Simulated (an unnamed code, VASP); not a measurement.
TaAs: VASP beside the unnamed code

```
Ta As
1.0
    -1.72025    1.72025    5.86296
     1.72025   -1.72025    5.86296
     1.72025    1.72025   -5.86296
Ta As
2 2
Direct
  0.50001 0.00001 0.50000
  0.75001 0.75001 0.00000
  0.08259 0.58259 0.50000
  0.33259 0.33259 0.00000
```

Alike in both runs: task single point; functional r2SCAN; k mesh 8 × 8 × 8; occupations fermi-dirac, width 0.02 eV; no spin polarisation.

|  | VASP | unnamed code |
| --- | --- | --- |
| version | VASP 6.6.1 | unnamed code |
| potentials or method | VASP PAW PBE potentials, release 64 (Ta_sv_GW, As_d) | plane waves, PAW |
| plane-wave cutoff (eV) | 560 | 500 |
| valence electrons in the cell | 56 | 56 |

|  | VASP | unnamed code | unnamed code less VASP |
| --- | --- | --- | --- |
| pressure (GPa) | -0.4 | 0.0 | +0.44 |
| traceless stress, the component that is largest in VASP (GPa) | 0.14 | 0.12 | -0.018 |
| rms of the force components (eV/Å) | 0.003 | 0.004 | +0.0005 |

VASP's potentials were made for PBE, not for r2SCAN. Atom by atom the forces differ by 0.000 eV/Å (rms over components). With one functional, cell and mesh, what is left measures potentials, basis and numerics.

Spin-orbit coupling is off throughout.

How long it took:

|  | VASP | unnamed code |
| --- | --- | --- |
| wall time | not given | 18 s |
| run on | 1 core | 2 threads |
| processor | AMD EPYC 7571 | Intel Xeon Platinum 8259CL (Skylake/Cascade Lake) |
| launch command | `mpirun -np 1 vasp_std > vasp.out` | `dft run input.yaml --threads 2 --pin off --max-ram 3686MiB --backend cpu --events-out ev --progress --plain --runs-dir out` |

Each run was timed once on a shared host, so it is rough. A time includes anything else that the run computed. The unnamed code was a development build.
